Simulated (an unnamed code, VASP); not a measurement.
**CuI in VASP and in the unnamed code**

The input INCAR:

```
SYSTEM = CuI
PREC = Accurate
ENCUT = 520
EDIFF = 1E-6
ISMEAR = -1
SIGMA = 0.05
LREAL = .False.
LASPH = .True.
NELM = 80
ALGO = Normal
ISIF = 2
LWAVE = .False.
LCHARG = .True.
GGA = PE
LELF = .True.
LVHAR = .True.
NBANDS = 26
```

KPOINTS

```
regular mesh
0
Gamma
  7 7 7
  0 0 0
```

The input POSCAR:

```
CuI
1.0
    2.2364641969      1.2912232061      6.9277499964
   -2.2364641969      1.2912232061      6.9277499964
    0.0000000000     -2.5824464121      6.9277499964
I Cu
2 2
Direct
    0.5000000000      0.5000000000      0.5000000000
    0.0000000000      0.0000000000      0.0000000000
    0.8770150000      0.8770150000      0.8770150000
    0.1229850000      0.1229850000      0.1229850000
```

Contents of input.yaml:

```yaml
crystal:
  lattice:
    - [2.2364641969, 1.2912232061, 6.9277499964]
    - [-2.2364641969, 1.2912232061, 6.9277499964]
    - [0.0, -2.5824464121, 6.9277499964]
  atoms:
    - { symbol: I, position: [0.5, 0.5, 0.5] }
    - { symbol: I, position: [0.0, 0.0, 0.0] }
    - { symbol: Cu, position: [0.877015, 0.877015, 0.877015] }
    - { symbol: Cu, position: [0.122985, 0.122985, 0.122985] }
hamiltonian:
  xc: pbe
  pseudopotentials: { kind: paw }
kpoints:
  mp_grid: { grid: [7, 7, 7] }
scf:
  occupations: { method: fermi_dirac, width: 0.05 }
output:
  forces: true
  stress: true
  eigenvalues: true
  write_density: true
  write_potential: true
  elf: true
  volumetric_format: npy
```

Alike in both runs: task single point; functional PBE; k mesh 7 × 7 × 7; occupations fermi-dirac, width 0.05 eV; no spin polarisation.

```csv
,VASP,unnamed code
version,VASP 6.6.1,unnamed code
potentials or method,"VASP PAW PBE potentials, release 64 (I, Cu)",unnamed-code PAW
plane-wave cutoff (eV),520,420
valence electrons in the cell,36,72
```

```tsv
	VASP	unnamed code	unnamed code less VASP
gap on the k mesh at the Fermi level (eV)	none	none	-
pressure (GPa)	-0.5	-0.7	-0.16
traceless stress, the component that is largest in VASP (GPa)	-0.50	-0.49	+0.010
rms of the force components (eV/Å)	0.034	0.030	-0.0032
```

Atom by atom the forces differ by 0.003 eV/Å (rms over components). A gap of «none» marks a metal or a gap that the smearing closes. VASP's potentials hold 36 valence electrons a cell and the unnamed code's 72, so a difference there can come from the potentials and not from the codes.

Spin-orbit coupling is off throughout.

Time and hardware:

|  | VASP | unnamed code |
| --- | --- | --- |
| wall time | not given | 16 s |
| run on | 1 core | 2 threads |
| processor | Intel Xeon Platinum 8259CL (Skylake/Cascade Lake) | Intel Xeon at 2.5 GHz (Skylake/Cascade Lake) |
| launch command | `mpirun -np 1 vasp_std > vasp.out` | `dft run input.yaml --threads 2 --pin off --max-ram 5120MiB --backend cpu --events-out ev --progress --plain --runs-dir out` |

Each time is that of a single run on a shared host, so it is rough. A time includes anything else that the run computed. The unnamed code was a development build.
